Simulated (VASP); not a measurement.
Wanted: the native input for a VASP 6.6.1 run.

```
Task                   : single point
Functional             : PBE
Potentials or basis    : VASP PAW PBE potentials, release 64 (Cs_sv, Si, Os)
Cutoff                 : 520 eV
k mesh                 : 6 × 6 × 6
Occupations            : fermi-dirac, width 0.1 eV
Spin                   : no spin polarisation
Dipole correction      : no
Further INCAR settings : ALGO = Normal; EDIFF = 1e-06; NBANDS = 49
```

The structure of Cs2SiOs2 lies in POSCAR:

```
Cs2SiOs2
1.0
    0.0000000000      0.0000000000      6.1870190000
    6.9507590000     -3.6481250000      3.0935100000
    6.9507590000      3.6481250000     -3.0935100000
Cs Si Os
4 2 4
Direct
    0.3356000000      0.0173000000      0.6885000000
    0.6644000000      0.9827000000      0.3115000000
    0.1644000000      0.6885000000      0.0173000000
    0.8356000000      0.3115000000      0.9827000000
    0.2500000000      0.5000000000      0.5000000000
    0.7500000000      0.5000000000      0.5000000000
    0.3458000000      0.7452000000      0.4368000000
    0.6542000000      0.2548000000      0.5632000000
    0.1542000000      0.4368000000      0.7452000000
    0.8458000000      0.5632000000      0.2548000000
```

One way to write it, as run:

INCAR

```
PREC     = Accurate       # precision mode
ENCUT    = 520            # plane-wave cutoff, eV
EDIFF    = 1E-6           # SCF threshold, eV
ISMEAR   = -1             # smearing method
SIGMA    = 0.1            # smearing width, eV
LREAL    = False          # projectors in reciprocal space
LASPH    = True           # aspherical terms in the spheres
NELM     = 80             # most SCF steps
ALGO     = Normal         # electronic algorithm
ISIF     = 2              # what is computed and relaxed
LWAVE    = False          # write WAVECAR
LCHARG   = False          # write CHGCAR
GGA      = PE             # functional
NBANDS   = 49             # bands
```

KPOINTS

```
regular mesh
0
Gamma
  6 6 6
```

Potentials or basis: VASP PAW PBE potentials, release 64 (Cs_sv, Si, Os).

The run is started by

```bash
$ cat potpaw_PBE.64/Cs_sv/POTCAR potpaw_PBE.64/Si/POTCAR potpaw_PBE.64/Os/POTCAR > POTCAR
$ mpirun -np 1 vasp_std > vasp.out
```

Results of the run:

| Item | Value |
| --- | --- |
| Pressure | 2.3 GPa |
| Largest force | 0.203 eV/Å |
| Band gap on the k mesh | zero (bands 38 and 39 overlap by 0.08 eV) |

Caveat: spin-orbit coupling is left out, which moves the levels of the heavy elements.

It took 25 min on 1 thread of Oxide Virtual Turin-like Processor (shared host), peak memory 0.79 GiB.
